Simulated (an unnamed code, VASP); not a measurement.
## CaPtN6 in VASP and in the unnamed code

File POSCAR:

```
CaPtN6
1.0
    2.4939640000      4.3196710000      0.0000000000
   -2.4939640000      4.3196710000      0.0000000000
   -2.4939640000      1.4398870000      4.6739770000
Ca N Pt
1 6 1
Direct
    0.5000000000      0.0000000000      0.5000000000
    0.2490000000      0.8460000000      0.7900000000
    0.9050000000      0.4590000000      0.7900000000
    0.6360000000      0.1150000000      0.7900000000
    0.7510000000      0.1540000000      0.2100000000
    0.0950000000      0.5410000000      0.2100000000
    0.3640000000      0.8850000000      0.2100000000
    0.0000000000      0.0000000000      0.0000000000
```

INCAR.step1

```
ALGO = Normal
EDIFF = 1E-4
ENCUT = 520
GGA = PE
ISMEAR = -1
LASPH = True
LCHARG = False
LREAL = False
LWAVE = True
NBANDS = 35
NELM = 100
PREC = Accurate
SIGMA = 0.1
```

INCAR.step2

```
ALGO = Normal
EDIFF = 1E-7
ENCUT = 520
ISIF = 2
ISMEAR = -1
ISTART = 1
LASPH = True
LCHARG = False
LMIXTAU = True
LREAL = False
LWAVE = False
METAGGA = R2SCAN
NBANDS = 35
NELM = 100
PREC = Accurate
SIGMA = 0.1
```

Contents of KPOINTS:

```
k-points
0
Gamma
  6 6 6
```

Input for the unnamed code:

```yaml
crystal:
  lattice:
    - [2.493964, 4.319671, 0.0]
    - [-2.493964, 4.319671, 0.0]
    - [-2.493964, 1.439887, 4.673977]
  atoms:
    - { symbol: Ca, position: [0.5, 0.0, 0.5] }
    - { symbol: "N", position: [0.249, 0.846, 0.79] }
    - { symbol: "N", position: [0.905, 0.459, 0.79] }
    - { symbol: "N", position: [0.636, 0.115, 0.79] }
    - { symbol: "N", position: [0.751, 0.154, 0.21] }
    - { symbol: "N", position: [0.095, 0.541, 0.21] }
    - { symbol: "N", position: [0.364, 0.885, 0.21] }
    - { symbol: Pt, position: [0.0, 0.0, 0.0] }
  symmetry: { tolerance: 0.0003 }
kpoints:
  mp_grid: { grid: [6, 6, 6], shift: [0, 0, 0] }
magnetization:
  spin_polarized: false
scf:
  occupations: { method: fermi_dirac }
  lower_state_search: "off"
  max_iter: 200
hamiltonian:
  pseudopotentials: { kind: paw }
  xc: r2scan
basis:
  ecutwfc: 500
  fft_grid_basis: typed
output:
  forces: true
  stress: true
  eigenvalues: true
  bader: true
  populations: true
  elf: true
  write_potential: true
  volumetric_format: npy
  dos:
    e_range: [-12, 8]
    de: 0.05
    projected: { site_lists: { Ca: [Ca], "N": ["N"], Pt: [Pt] } }
checkpoint:
  read: saved_state
```

Alike in both runs: task single point; functional r2SCAN; k mesh 6 × 6 × 6; no spin polarisation.

|  | VASP | unnamed code |
| --- | --- | --- |
| version | VASP 6.6.1 | unnamed code |
| potentials or method | VASP PAW PBE potentials, release 64 (Ca_sv, N, Pt) | PAW plane waves |
| plane-wave cutoff (eV) | 520 | 500 |
| occupations | fermi-dirac, width 0.1 eV | fermi-dirac |
| valence electrons in the cell | 50 | 58 |

VASP gave:

```
rms of the force components (eV/Å) : 1.190
```

Task: Which values does the unnamed code return?

Result: rms of the force components (eV/Å): 1.191.

VASP's potentials were made for PBE, not for r2SCAN. Atom by atom the forces differ by 0.034 eV/Å (rms over components). VASP's potentials hold 50 valence electrons a cell and the unnamed code's 58, so a difference there can come from the potentials and not from the codes. The unnamed code's warnings: structure snapped to symmetry.

Neither program's run includes spin-orbit coupling.
